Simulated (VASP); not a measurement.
A run of VASP 6.6.1:

INCAR

```
PREC = Accurate
ENCUT = 520
EDIFF = 1E-6
ISMEAR = 0
SIGMA = 0.1
LREAL = False
LASPH = True
NELM = 80
ALGO = Normal
ISIF = 2
LWAVE = False
LCHARG = False
LDIPOL = True
IDIPOL = 3
DIPOL = 0.5 0.5 0.379
NBANDS = 14
```

The input KPOINTS:

```
Automatic mesh
0
Gamma
  9 9 1
```

The input POSCAR:

```
Mg4C
1.0
    3.1466128692      0.0000000000      0.0000000000
   -1.5733064346      2.7250466806      0.0000000000
    0.0000000000      0.0000000000     23.0605951812
Mg C
4 1
Direct
    0.6666666667      0.3333333333      0.1734560608
    0.3333333333      0.6666666667      0.2827092830
    0.6666666667      0.3333333333      0.3902185408
    0.3333333333      0.6666666667      0.5013138252
    0.6666666667      1.3333333333      0.5467622185
```

Potentials or basis: VASP PAW LDA potentials, release 64 (Mg, C).

The run is started by

```bash
$ cat potpaw_LDA.64/Mg/POTCAR potpaw_LDA.64/C/POTCAR > POTCAR
$ mpirun -np 1 vasp_std > vasp.out
```

Hardware: 1 thread of AMD EPYC 7R13, on a shared host.

Q: Estimate the wall time of this run.

A: It took 120 s on 1 thread of AMD EPYC 7R13, on a shared host, peak memory 0.25 GiB. Counts: scf iterations 25, k points 12.
